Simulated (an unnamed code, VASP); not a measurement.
Gd: VASP beside the unnamed code

```
CELL_PARAMETERS angstrom
3.67292 0.00000 0.00000
-1.83646 3.18084 0.00000
0.00000 0.00000 5.66695
ATOMIC_POSITIONS crystal
Gd 0.33333 0.66667 0.25000
Gd 0.66667 0.33333 0.75000
```

Change from the starting cell: z stretched by -2 % at fixed volume, PAW files.

Alike in both runs: task electric field gradients; functional PBE; k mesh 12 × 12 × 7; occupations fermi-dirac, width 0.05 eV; collinear spin.

|  | VASP | unnamed code |
| --- | --- | --- |
| version | VASP 6.6.1 | unnamed code |
| potentials or method | VASP PAW PBE potentials, release 64 (Gd) | PAW with the unnamed code's default frozen-core files, scalar-relativistic |
| plane-wave cutoff (eV) | 520 | 420 |
| valence electrons in the cell | 36 | 36 |

The unnamed code gave:

```
pressure (GPa)                                                : 0.5
traceless stress, the component that is largest in VASP (GPa) : 1.40
net moment per atom (μB)                                      : 7.64
size of the moment on the site where the two differ most (μB) : 7.34
size of Vzz on the site where it differs most (V/Å²)          : 59.0
```

What did VASP give for the same quantities?

Pressure (GPa): 0.5; traceless stress, the component that is largest in VASP (GPa): 1.40; net moment per atom (μB): 7.64; size of the moment on the site where the two differ most (μB): 7.00; size of Vzz on the site where it differs most (V/Å²): 57.5.

Site moments also hang on the region over which each program counts them.

Spin-orbit coupling is off throughout.
